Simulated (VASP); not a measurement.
# W4C in VASP: notebook, part 2 of 2

VASP 6.6.1. The steps go on from the part before.

**3. Single point, PBEsol, collinear spin**

The input, INCAR:

```
PREC     = Accurate       # precision mode
ENCUT    = 520            # plane-wave cutoff, eV
EDIFF    = 1E-6           # SCF threshold, eV
ISMEAR   = 0              # smearing method
SIGMA    = 0.1            # smearing width, eV
LREAL    = False          # projectors in reciprocal space
LASPH    = True           # aspherical terms in the spheres
NELM     = 150            # most SCF steps
ALGO     = Normal         # electronic algorithm
ISIF     = 2              # what is computed and relaxed
LWAVE    = False          # write WAVECAR
LCHARG   = False          # write CHGCAR
ISPIN    = 2              # spin polarisation
MAGMOM   = 0 0 0 0 2      # initial moments
LORBIT   = 11             # projections on sites
LMAXMIX  = 4              # l up to which the mixer works
LDIPOL   = True         
IDIPOL   = 3            
DIPOL    = 0.5 0.5 0.353
GGA      = PS             # functional
NBANDS   = 42             # bands
```

The input, KPOINTS:

```
regular mesh
0
Gamma
  8 8 1
```

The input, POSCAR:

```
W4C
1.0
    3.1545348002      0.0000000000      0.0000000000
    0.0000000000      3.1545348002      0.0000000000
    0.0000000000      0.0000000000     21.5976290709
W C
4 1
Direct
    0.5000000000      0.5000000000      0.1852055143
    0.0000000000      0.0000000000      0.2582351693
    0.5000000000      0.5000000000      0.3339290903
    0.0000000000      0.0000000000      0.3980820785
    0.0000000000      0.3333333333      0.5893067720
```

Potentials or basis: VASP PAW PBE potentials, release 64 (W_sv, C).

Command:

```
cat potpaw_PBE.64/W_sv/POTCAR potpaw_PBE.64/C/POTCAR > POTCAR
mpirun -np 1 vasp_std > vasp.out
```

OUTCAR:

```text
PREC = Accurate
   ENCUT = 520
   EDIFF = 1E-6
   ISMEAR = 0
   LREAL = False
   LASPH = True
   NELM = 150
   ISIF = 2
   ISPIN = 2
   LORBIT = 11
   GGA = PS

 ion  position               nearest neighbor table
   1  0.500  0.500  0.185-   2 2.73   2 2.73   2 2.73   2 2.73   3 3.21
   2  0.000  0.000  0.258-   1 2.73   1 2.73   1 2.73   1 2.73   3 2.77   3 2.77   3 2.77   3 2.77
                             4 3.02
   3  0.500  0.500  0.334-   4 2.63   4 2.63   4 2.63   4 2.63   2 2.77   2 2.77   2 2.77   2 2.77
                             1 3.21
   4  0.000  0.000  0.398-   3 2.63   3 2.63   3 2.63   3 2.63   2 3.02
   5  0.000  0.333  0.589-

  LATTYP: Found a simple tetragonal cell.
 ALAT       =     3.1545348002
 C/A-ratio  =     6.8465337804

  Lattice vectors:

 A1 = (   3.1545348002,   0.0000000000,   0.0000000000)
 A2 = (   0.0000000000,   3.1545348002,   0.0000000000)
 A3 = (   0.0000000000,   0.0000000000,  21.5976290709)

Analysis of symmetry for initial positions (statically):
=====================================================================
 Subroutine PRICEL returns:
 Original cell was already a primitive cell.

 Routine SETGRP: Setting up the symmetry group for a
 simple tetragonal supercell.

 Subroutine GETGRP returns: Found  2 space group operations
 (whereof  2 operations were pure point group operations)
 out of a pool of 16 trial point group operations.

The static configuration has the point symmetry C_1h.

Analysis of symmetry for dynamics (positions and initial velocities):
=====================================================================
 Subroutine PRICEL returns:
 Original cell was already a primitive cell.

 Routine SETGRP: Setting up the symmetry group for a
 simple tetragonal supercell.

[... 179 lines left out ...]
 fundamental gap:      0.0052416284
 Fermi energy:         0.1506731463

 spin component 1

 k-point     1 :       0.0000    0.0000    0.0000
  band No.  band energies     occupation
      1     -73.6523      1.00000
      2     -73.5722      1.00000
      3     -73.5114      1.00000
      4     -73.3621      1.00000
      5     -38.1189      1.00000
      6     -38.0608      1.00000
[... 1069 lines left out ...]
     41       4.4782      0.00000
     42       4.4873      0.00000

 [... further k-points ...]

 spin component 2

 k-point     1 :       0.0000    0.0000    0.0000
  band No.  band energies     occupation
      1     -73.6467      1.00000
      2     -73.5632      1.00000
      3     -73.5048      1.00000
      4     -73.3546      1.00000
      5     -38.1106      1.00000
      6     -38.0529      1.00000
[... 1069 lines left out ...]
     41       4.5005      0.00000
     42       4.5081      0.00000

 [... further k-points ...]

------------------------ aborting loop because EDIFF is reached ----------------------------------------

 vacuum level on the upper side and lower side of the slab       (xc-potential included)         0.745        -1.081

  FORCE on cell =-STRESS in cart. coord.  units (eV):
  Direction    XX          YY          ZZ          XY          YZ          ZX
  --------------------------------------------------------------------------------------
  -------------------------------------------------------------------------------------
  Total       -7.6657801     -7.7833292     -3.9186393      0.0000000     -0.0493491      0.0000000
  in kB      -57.1465760    -58.0228768    -29.2125287      0.0000000     -0.3678860      0.0000000
  external PRESSURE =     -48.1273272 kB  Pullay stress =       0.0000000 kB

 VOLUME and BASIS-vectors are now :
 -----------------------------------------------------------------------------
  energy-cutoff  :      520.00
  volume of cell :      214.92
      direct lattice vectors                 reciprocal lattice vectors
     3.154534800  0.000000000  0.000000000     0.317003953  0.000000000  0.000000000
     0.000000000  3.154534800  0.000000000     0.000000000  0.317003953  0.000000000
     0.000000000  0.000000000 21.597629071     0.000000000  0.000000000  0.046301379

 POSITION                                       TOTAL-FORCE (eV/Angst)
 -----------------------------------------------------------------------------------
      1.57727      1.57727      4.00000         0.000000     -0.001605      1.965016
      0.00000      0.00000      5.57727         0.000000     -0.000041     -2.026469
      1.57727      1.57727      7.21208         0.000000      0.000193     -0.041998
      0.00000      0.00000      8.59763         0.000000      0.015157      0.348829
      0.00000      1.05151     12.72763         0.000000     -0.013703     -0.245378
 -----------------------------------------------------------------------------------
    total drift:                                0.000000      0.000003      0.000047

  FREE ENERGIE OF THE ION-ELECTRON SYSTEM (eV)
  ---------------------------------------------------
  free  energy   TOTEN  =       -51.7716967499 eV

  energy  without entropy=      -51.7343468875  energy(sigma->0) =      -51.75302182

 vacuum level on the upper side and lower side of the slab         6.167         4.283

 total charge

# of ion       s       p       d       tot
------------------------------------------
    1        2.395   6.142   3.350  11.887
    2        2.411   6.320   3.343  12.073
    3        2.427   6.335   3.441  12.203
    4        2.416   6.174   3.448  12.037
    5        1.040   0.931   0.000   1.972
--------------------------------------------------
tot         10.689  25.902  13.582  50.172

 magnetization (x)

# of ion       s       p       d       tot
------------------------------------------
    1        0.001   0.000   0.022   0.023
    2        0.000   0.000   0.004   0.005
    3       -0.001   0.001   0.010   0.010
    4       -0.000   0.001   0.027   0.028
    5        0.038   0.922   0.000   0.960
--------------------------------------------------
tot          0.038   0.925   0.062   1.025
```

stdout:

```text
POSCAR found type information on POSCAR W C
 POSCAR found :  2 types and       5 ions
 scaLAPACK will be used
 -----------------------------------------------------------------------------
|                                                                             |
|                                                                             |
|     You enforced a specific xc type in the INCAR file but a different       |
|     I HOPE YOU KNOW WHAT YOU ARE DOING!                                     |
|                                                                             |
 -----------------------------------------------------------------------------

 LDA part: xc-table for (Slater+PW92), standard interpolation
 POSCAR, INCAR and KPOINTS ok, starting setup
 FFT: planning ... GRIDC
 FFT: planning ... GRID_SOFT
 FFT: planning ... GRID
 WAVECAR not read
 entering main loop
```

Wall time 15 min (1 thread of Intel Xeon Platinum 8559C (Emerald Rapids), shared host); peak memory 0.57 GiB.

What came out:

| Item | Value |
| --- | --- |
| Free energy | -51.7717 eV |
| Largest force | 2.026 eV/Å |
| Net moment | 2.13 μB per cell |
| Site moments | W +0.02, +0.01, +0.03 (each value once); C +0.96 μB |
| Valence electrons inside the program's atomic spheres | W 11.89, 12.07, 12.20, 12.04; C 1.97 |

Forces on the atoms (eV/Å):
```
W    0.000 -0.002  1.965
W    0.000  0.000 -2.026
W    0.000  0.000 -0.042
W    0.000  0.015  0.349
C    0.000 -0.014 -0.245
```

Caveat: the PAW data sets were made with another functional, which shifts forces and pressure a little; spin-orbit coupling is left out, which moves the levels of the heavy elements.

**4. Single point, PBEsol, collinear spin**

The input, INCAR:

```
SYSTEM = W4C
ALGO = Normal
DIPOL = 0.5 0.5 0.353
EDIFF = 1E-6
ENCUT = 520
GGA = PS
IDIPOL = 3
ISIF = 2
ISMEAR = 0
ISPIN = 2
LASPH = .TRUE.
LCHARG = .TRUE.
LDIPOL = .TRUE.
LELF = .TRUE.
LMAXMIX = 4
LORBIT = 11
LREAL = .FALSE.
LVACPOTAV = .TRUE.
LVHAR = .TRUE.
LWAVE = .FALSE.
MAGMOM = 0 0 0 0 2
NBANDS = 42
NELM = 150
PREC = Accurate
SIGMA = 0.1
```

The input, KPOINTS:

```
k-points
0
G
  8 8 1
  0 0 0
```

Changes to POSCAR since step 3:

```diff
@@ -12,2 +12,2 @@
     0.0000000000      0.0000000000      0.3980820785
-    0.0000000000      0.3333333333      0.5893067720
+    0.0000000000      0.1666666667      0.5893067720
```

Command:

```
cat potpaw_PBE.64/W_sv/POTCAR potpaw_PBE.64/C/POTCAR > POTCAR
mpirun -np 1 vasp_std > vasp.out
```

It took 19 min on 1 thread of Intel Xeon 8481C, shared host; peak memory 0.57 GiB.

It converged, with:

```
Free energy                                           : -51.7797 eV
Largest force                                         : 2.027 eV/Å
Net moment                                            : 2.15 μB per cell
Site moments                                          : W +0.03, +0.00, +0.01 (each value once); C +0.96 μB
Valence electrons inside the program's atomic spheres : W 11.89, 12.07, 12.20, 12.04; C 1.97
```

Forces in eV/Å, atoms in the order of the input:
```
W    0.000 -0.001  1.963
W    0.000  0.000 -2.027
W    0.000  0.000 -0.039
W    0.000  0.015  0.369
C    0.000 -0.014 -0.265
```

Levels at points of the mesh, in eV from the Fermi level:
Spin up:
```
           k point  band 28  band 29  band 30  band 31  band 32  band 33  band 34  band 35
(0.00, 0.00, 0.00)    -0.62    -0.26    -0.15    -0.15     0.56     0.89     0.94     0.94
(0.50, 0.00, 0.00)    -0.55    -0.46    -0.32    -0.24     0.40     1.03     1.21     1.63
(0.00, 0.50, 0.00)    -0.55    -0.50    -0.30    -0.21     0.40     1.04     1.21     1.63
(0.50, 0.50, 0.00)    -1.07    -1.06     0.11     1.70     1.70     2.08     2.09     2.73
```
Spin down:
```csv
k point,band 26,band 27,band 28,band 29,band 30,band 31,band 32,band 33
"(0.00, 0.00, 0.00)",-0.66,-0.61,-0.30,-0.13,-0.13,0.02,0.90,1.27
"(0.50, 0.00, 0.00)",-0.71,-0.53,-0.35,-0.27,0.38,0.46,1.05,1.64
"(0.00, 0.50, 0.00)",-0.71,-0.53,-0.34,-0.27,0.36,0.47,1.05,1.63
"(0.50, 0.50, 0.00)",-1.23,-1.23,1.29,1.30,1.73,1.73,2.05,2.09
```

Caveat: the PAW data sets were made with another functional, which shifts forces and pressure a little; spin-orbit coupling is left out, which moves the levels of the heavy elements.

**5. Overview**

| cell | gap on the mesh (eV) | moment (μB) | largest force (eV/Å) |
| --- | --- | --- | --- |
| as given, atomic positions A | none | 0.71 | 4.69 |
| as given, atomic positions B | none | 2.13 | 2.03 |
| as given, atomic positions C | none | 2.15 | 2.03 |

Alike in all rows: task single point; level PBEsol; potentials or basis VASP PAW PBE potentials, release 64 (W_sv, C); spin collinear; k mesh 8 × 8 × 1; cutoff (eV) 520; smearing gaussian 0.1 eV.

Caveats: the PAW data sets were made with another functional, which shifts forces and pressure a little; spin-orbit coupling is left out, which moves the levels of the heavy elements; a moment this small can come from the mesh or the smearing (at least some runs).

Total energies depend on the potentials used, so only differences within one code and one set of settings carry meaning.
